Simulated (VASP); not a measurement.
# NaCl (Fm-3m) in VASP: single point with r2SCAN

Aim: the single point of NaCl with r2SCAN.

Program: VASP 6.6.1. These are calculated values, not measurements. Logs are shortened: lines on timing, memory, paths and dates and some standing lists are left out, and cuts for length are marked.

**1. The cell of the first run**

The structure is cubic, space group Fm-3m (No. 225). The conventional cell has a = 5.605 Å, b = 5.605 Å, c = 5.605 Å, α = 90.00°, β = 90.00°, γ = 90.00°. Within 3.7 Å of Na (site symmetry m-3m) lie 6 Cl at 2.80 Å. Within 3.7 Å of Cl (site symmetry m-3m) lie 6 Na at 2.80 Å.

**2. Single point, r2SCAN**

Contents of POSCAR:

```
NaCl
1.0
    0.0000000000      2.8027319616      2.8027319616
    2.8027319616      0.0000000000      2.8027319616
    2.8027319616      2.8027319616      0.0000000000
Na Cl
1 1
Direct
    0.0000000000      0.0000000000      0.0000000000
    0.5000000000      0.5000000000      0.5000000000
```

Contents of INCAR.step1:

```
ALGO = Normal ; EDIFF = 1E-5
ENCUT = 1250 ; GGA = PE
GGA_COMPAT = False ; ISMEAR = -1
LASPH = True ; LCHARG = False
LREAL = False ; LWAVE = True
NBANDS = 15 ; NELM = 120
PREC = Accurate ; SIGMA = 0.5
```

Contents of INCAR.step2:

```
ALGO = Normal ; EDIFF = 1E-6
ENCUT = 1250 ; GGA_COMPAT = False
ISIF = 2 ; ISMEAR = -1
ISTART = 1 ; LASPH = True
LCHARG = True ; LELF = True
LMIXTAU = True ; LREAL = False
LVHAR = True ; LWAVE = False
METAGGA = R2SCAN ; NBANDS = 15
NELM = 120 ; PREC = Accurate
SIGMA = 0.5
```

Contents of KPOINTS:

```
k-points
0
Gamma
  6 6 6
```

Potentials or basis: VASP PAW PBE potentials, release 64 (Na_sv, Cl).

The run is started by

```console
cat potpaw_PBE.64/Na_sv/POTCAR potpaw_PBE.64/Cl/POTCAR > POTCAR
cp INCAR.step1 INCAR
mpirun -np 1 vasp_std > vasp.out
cp INCAR.step2 INCAR
mpirun -np 1 vasp_std > vasp.out
```

OUTCAR:

```text
EDIFF = 1E-6
   ENCUT = 1250
   ISIF = 2
   ISMEAR = -1
   ISTART = 1
   LASPH = True
   LREAL = False
   METAGGA = R2SCAN
   NELM = 120
   PREC = Accurate

 ion  position               nearest neighbor table
   1  0.000  0.000  0.000-
   2  0.500  0.500  0.500-

  LATTYP: Found a face centered cubic cell.
 ALAT       =     5.6054639232

  Lattice vectors:

 A1 = (   0.0000000000,   2.8027319616,   2.8027319616)
 A2 = (   2.8027319616,   0.0000000000,   2.8027319616)
 A3 = (   2.8027319616,   2.8027319616,   0.0000000000)

Analysis of symmetry for initial positions (statically):
=====================================================================
 Subroutine PRICEL returns:
 Original cell was already a primitive cell.

 Routine SETGRP: Setting up the symmetry group for a
 face centered cubic supercell.

 Subroutine GETGRP returns: Found 48 space group operations
 (whereof 48 operations were pure point group operations)
 out of a pool of 48 trial point group operations.

The static configuration has the point symmetry O_h .

Analysis of symmetry for dynamics (positions and initial velocities):
=====================================================================
 Subroutine PRICEL returns:
 Original cell was already a primitive cell.

 Routine SETGRP: Setting up the symmetry group for a
 face centered cubic supercell.

 Subroutine GETGRP returns: Found 48 space group operations
 (whereof 48 operations were pure point group operations)
 out of a pool of 48 trial point group operations.

The dynamic configuration has the point symmetry O_h .

 Subroutine INISYM returns: Found 48 space group operations
 (whereof 48 operations are pure point group operations),
 and found     1 'primitive' translations

----------------------------------------------------------------------------------------

                                     Primitive cell

  volume of cell :      44.0326

  direct lattice vectors                    reciprocal lattice vectors
     0.000000000  2.802731962  2.802731962    -0.178397366  0.178397366  0.178397366
     2.802731962  0.000000000  2.802731962     0.178397366 -0.178397366  0.178397366
     2.802731962  2.802731962  0.000000000     0.178397366  0.178397366 -0.178397366

  length of vectors
     3.963661552  3.963661552  3.963661552     0.308993302  0.308993302  0.308993302

  position of ions in fractional coordinates (direct lattice)
     0.000000000  0.000000000  0.000000000
     0.500000000  0.500000000  0.500000000

  ion indices of the primitive-cell ions
   primitive index   ion index
                 1           1
                 2           2

----------------------------------------------------------------------------------------

 KPOINTS: k-points

Automatic generation of k-mesh.
 Grid dimensions read from file:
 generate k-points for:    6    6    6

 Generating k-lattice:

  Cartesian coordinates                     Fractional coordinates (reciprocal lattice)
    -0.029732894  0.029732894  0.029732894     0.166666667  0.000000000  0.000000000
     0.029732894 -0.029732894  0.029732894     0.000000000  0.166666667  0.000000000
     0.029732894  0.029732894 -0.029732894     0.000000000  0.000000000  0.166666667

  Length of vectors
     0.051498884  0.051498884  0.051498884

  Shift w.r.t. Gamma in fractional coordinates (k-lattice)
     0.000000000  0.000000000  0.000000000

 Subroutine IBZKPT returns following result:
 ===========================================

 Found     16 irreducible k-points:

 Following reciprocal coordinates:
            Coordinates               Weight
  0.000000  0.000000  0.000000      1.000000
  0.166667  0.000000  0.000000      8.000000
  0.333333  0.000000  0.000000      8.000000
  0.500000  0.000000  0.000000      4.000000
  0.166667  0.166667  0.000000      6.000000
  0.333333  0.166667  0.000000     24.000000
[... 8 lines left out ...]
 -0.333333  0.333333  0.166667     24.000000
 -0.333333  0.500000  0.166667     12.000000
   k-points           NKPTS =     16   k-points in BZ     NKDIM =     16   number of bands    NBANDS=     15
   number of dos      NEDOS =    301   number of ions     NIONS =      2
   total plane-waves  NPLWV = 110592
   dimension x,y,z NGX =    48 NGY =   48 NGZ =   48
   dimension x,y,z NGXF=    96 NGYF=   96 NGZF=   96
   ions per type =               1   1
   NGX,Y,Z   is equivalent  to a cutoff of  20.13, 20.13, 20.13 a.u.
   NGXF,Y,Z  is equivalent  to a cutoff of  40.26, 40.26, 40.26 a.u.
 SYSTEM =  unknown system
   PREC   = accura    normal or accurate (medium, high low for compatibility)
   ISTART =      1    job   : 0-new  1-cont  2-samecut
   ICHARG =      0    charge: 1-file 2-atom 10-const
   ISPIN  =      1    spin polarized calculation?
   LNONCOLLINEAR =      F non collinear calculations
   LSORBIT =      F    spin-orbit coupling
   LASPH  =      T    aspherical Exc in radial PAW
   ENCUT  = 1250.0 eV  91.87 Ry    9.59 a.u.  11.43 11.43 11.43*2*pi/ulx,y,z
   NELM   =    120;   NELMIN=  2; NELMDL=  0     # of ELM steps
   EDIFF  = 0.1E-05   stopping-criterion for ELM
   LREAL  =      F    real-space projection
   EDIFFG = 0.1E-04   stopping-criterion for IOM
   NSW    =      0    number of steps for IOM
   IBRION =     -1    ionic relax: 0-MD 1-quasi-New 2-CG
   NFREE  =      0    steps in history (QN), initial steepest desc. (CG)
   ISIF   =      2    stress and relaxation
   ISYM   =      2    0-nonsym 1-usesym 2-fastsym
   POTIM  = 0.5000    time-step for ionic-motion
   TEBEG  =    0.0;   TEEND  =   0.0 temperature during run
   PSTRESS=    0.0 pullay stress
   NELECT =      16.0000    total number of electrons
   NUPDOWN=      -1.0000    fix difference up-down
   EMIN   =  10.00;   EMAX   =-10.00  energy-range for DOS
   EFERMI =   0.00;   METHOD = LEGACY
   ISMEAR =    -1;   SIGMA  =   0.50  broadening in eV -4-tet -1-fermi 0-gaus
   EFERMI_NEDOS =   21; number of points for ismear=-14 and -15
   IALGO  =     38    algorithm
   IMIX   =      4    mixing-type and parameters
     AMIX     =   0.40;   BMIX     =  1.00
     AMIX_MAG =   1.60;   BMIX_MAG =  1.00
  volume/ion in A,a.u.               =      22.02       148.57
  Fermi-wavevector in a.u.,A,eV,Ry     =   1.168216  2.207609 18.568270  1.364729
  Thomas-Fermi vector in A             =   2.304706
   LORBIT       =      0    0 simple, 1 ext, 2 COOP (PROOUT), +10 PAW based schemes
   METAGGA = R2SCAN    functional components
   LHFCALC =     F    Hartree Fock is set to
   AEXX    =    0.0000 exact exchange contribution
   IVDW    =     0    specifies the selected vdW correction
   LEPSILON=     F    determine dielectric tensor
   LRPA    =     F    only Hartree local field effects (RPA)
 non-spin polarized calculation
  energy-cutoff  :     1250.00
  volume of cell :       44.03
 maximum number of plane-waves:      4477
 NGX is ok and might be reduce to    48

 number of electron      15.9999999 magnetization

 Free energy of the ion-electron system (eV)
  ---------------------------------------------------
  ext. energy  EPLUGINS =         0.00000000
  ---------------------------------------------------
  free energy    TOTEN  =       -13.77211627 eV

  energy without entropy =      -13.76618630  energy(sigma->0) =      -13.76915128

 E-fermi :   3.0824     XC(G=0):  -8.5962

 val. band max:       -0.8335592045   @ k =   0.0000   0.0000   0.0000
 cond. band min:       5.1411417650   @ k =   0.0000   0.0000   0.0000
 fundamental gap:      5.9747009695
 Fermi energy:         3.0823944832

 k-point     1 :       0.0000    0.0000    0.0000
  band No.  band energies     occupation
      1     -51.8735      2.00000
      2     -22.2891      2.00000
      3     -22.2891      2.00000
      4     -22.2891      2.00000
      5     -14.0973      2.00000
      6      -0.8336      1.99921
      7      -0.8336      1.99921
      8      -0.8336      1.99921
      9       5.1411      0.03205
     10      11.0188      0.00000
     11      11.0188      0.00000
     12      11.0188      0.00000
     13      13.3408      0.00000
     14      13.3408      0.00000
     15      14.8605      0.00000

 k-point     2 :       0.1667    0.0000    0.0000
  band No.  band energies     occupation
      1     -51.8733      2.00000
      2     -22.2969      2.00000
      3     -22.2896      2.00000
      4     -22.2896      2.00000
      5     -14.0114      2.00000
      6      -1.4384      1.99976
      7      -0.9071      1.99932
      8      -0.9071      1.99932
      9       5.9586      0.00633
     10      10.2166      0.00000
     11      11.3312      0.00000
     12      11.3312      0.00000
     13      13.0324      0.00000
     14      13.0324      0.00000
     15      16.2193      0.00000

 k-point     3 :       0.3333    0.0000    0.0000
  band No.  band energies     occupation
      1     -51.8729      2.00000
      2     -22.3124      2.00000
      3     -22.2906      2.00000
      4     -22.2906      2.00000
      5     -13.8320      2.00000
      6      -2.4017      1.99997
      7      -1.0475      1.99948
      8      -1.0475      1.99948
      9       7.0061      0.00078
     10      10.1608      0.00000
     11      11.1975      0.00000
     12      11.1975      0.00000
     13      14.1434      0.00000
     14      14.1434      0.00000
     15      15.6529      0.00000
[... 199 lines left out ...]
 k-point    15 :      -0.3333    0.3333    0.1667
  band No.  band energies     occupation
      1     -51.8725      2.00000
      2     -22.3098      2.00000
      3     -22.3003      2.00000
      4     -22.2953      2.00000
      5     -13.6861      2.00000
      6      -2.3544      1.99996
      7      -1.8598      1.99990
      8      -1.3893      1.99974
      9       8.8347      0.00002
     10       9.2948      0.00001
     11       9.9504      0.00000
     12      12.0014      0.00000
     13      14.4003      0.00000
     14      15.9840      0.00000
     15      16.8612      0.00000

 k-point    16 :      -0.3333    0.5000    0.1667
  band No.  band energies     occupation
      1     -51.8725      2.00000
      2     -22.3063      2.00000
      3     -22.3003      2.00000
      4     -22.2991      2.00000
      5     -13.6729      2.00000
      6      -2.3320      1.99996
      7      -1.7858      1.99988
      8      -1.5731      1.99982
      9       8.5140      0.00004
     10       8.7152      0.00003
     11      10.5401      0.00000
     12      12.2700      0.00000
     13      15.6234      0.00000
     14      16.5371      0.00000
     15      16.6148      0.00000

------------------------ aborting loop because EDIFF is reached ----------------------------------------

  FORCE on cell =-STRESS in cart. coord.  units (eV):
  Direction    XX          YY          ZZ          XY          YZ          ZX
  --------------------------------------------------------------------------------------
  -------------------------------------------------------------------------------------
  Total       -0.0034381     -0.0034381     -0.0034381      0.0000000      0.0000000      0.0000000
  in kB       -0.1250983     -0.1250983     -0.1250983      0.0000000      0.0000000      0.0000000
  external PRESSURE =      -0.1250983 kB  Pullay stress =       0.0000000 kB

 VOLUME and BASIS-vectors are now :
 -----------------------------------------------------------------------------
  energy-cutoff  :     1250.00
  volume of cell :       44.03
      direct lattice vectors                 reciprocal lattice vectors
     0.000000000  2.802731962  2.802731962    -0.178397366  0.178397366  0.178397366
     2.802731962  0.000000000  2.802731962     0.178397366 -0.178397366  0.178397366
     2.802731962  2.802731962  0.000000000     0.178397366  0.178397366 -0.178397366

 POSITION                                       TOTAL-FORCE (eV/Angst)
 -----------------------------------------------------------------------------------
      0.00000      0.00000      0.00000        -0.000000      0.000000      0.000000
      2.80273      2.80273      2.80273         0.000000     -0.000000     -0.000000
 -----------------------------------------------------------------------------------
    total drift:                               -0.000000     -0.000000     -0.000000

  FREE ENERGIE OF THE ION-ELECTRON SYSTEM (eV)
  ---------------------------------------------------
  free  energy   TOTEN  =       -13.7721162723 eV

  energy  without entropy=      -13.7661862967  energy(sigma->0) =      -13.76915128
```

Wall time 5 min (1 thread of Intel Xeon Platinum 8259CL at 2.50GHz (Skylake/Cascade Lake), shared host); peak memory 0.36 GiB.

What came out:

```yaml
Free_energy: -13.7721 eV
Pressure: 0.0 GPa
Band_gap_on_the_k_mesh: 5.97 eV
```

Caveat: so wide a smearing shifts energies and pressures; the PAW data sets were made with another functional, which shifts forces and pressure a little.
